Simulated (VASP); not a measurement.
Write the native input for VASP 6.6.1 that does the following.

```
Task                   : single point
Functional             : PBEsol
Potentials or basis    : VASP PAW PBE potentials, release 64 (Au)
Cutoff                 : 500 eV
k mesh                 : 18 × 18 × 10
Occupations            : fermi-dirac, width 0.15 eV
Spin                   : no spin polarisation
Dipole correction      : no
Further INCAR settings : ALGO = Normal; EDIFF = 1e-06; NBANDS = 18
```

The structure of Au lies in POSCAR:

```
Au
1.0
    1.4315960079     -2.4798029060      0.0000000000
    1.4315960079      2.4798029060      0.0000000000
    0.0000000000      0.0000000000      4.7992903298
Au
2
Direct
    0.6666472852      0.3333527148      0.2500000000
    0.3333527148      0.6666472852      0.7500000000
```

This isn't the form of Au at room conditions, which is fcc.

One way to write it, as run:

INCAR

```
  PREC = Accurate
  ENCUT = 500
  EDIFF = 1E-6
  ISMEAR = -1
  SIGMA = 0.15
  LREAL = F
  LASPH = T
  NELM = 120
  ALGO = Normal
  ISIF = 2
  LWAVE = F
  LCHARG = T
  GGA = PS
  LELF = T
  LVHAR = T
  NBANDS = 18
  GGA_COMPAT = F
```

KPOINTS

```
regular mesh
0
Gamma
  18 18 10
```

Potentials or basis: VASP PAW PBE potentials, release 64 (Au).

The run is started by

```sh
$ cat potpaw_PBE.64/Au/POTCAR > POTCAR
$ mpirun -np 1 vasp_std > vasp.out
```

It gave:

- Pressure: -0.3 GPa
- Band gap on the k mesh: zero (bands 11 and 12 overlap by 6.92 eV)

Caveat: the PAW data sets were made with another functional, which shifts forces and pressure a little; spin-orbit coupling is left out, which moves the levels of the heavy elements.

Wall time 5 min on 1 thread of Oxide Virtual Turin-like Processor, with other jobs on the host, peak memory 0.33 GiB.
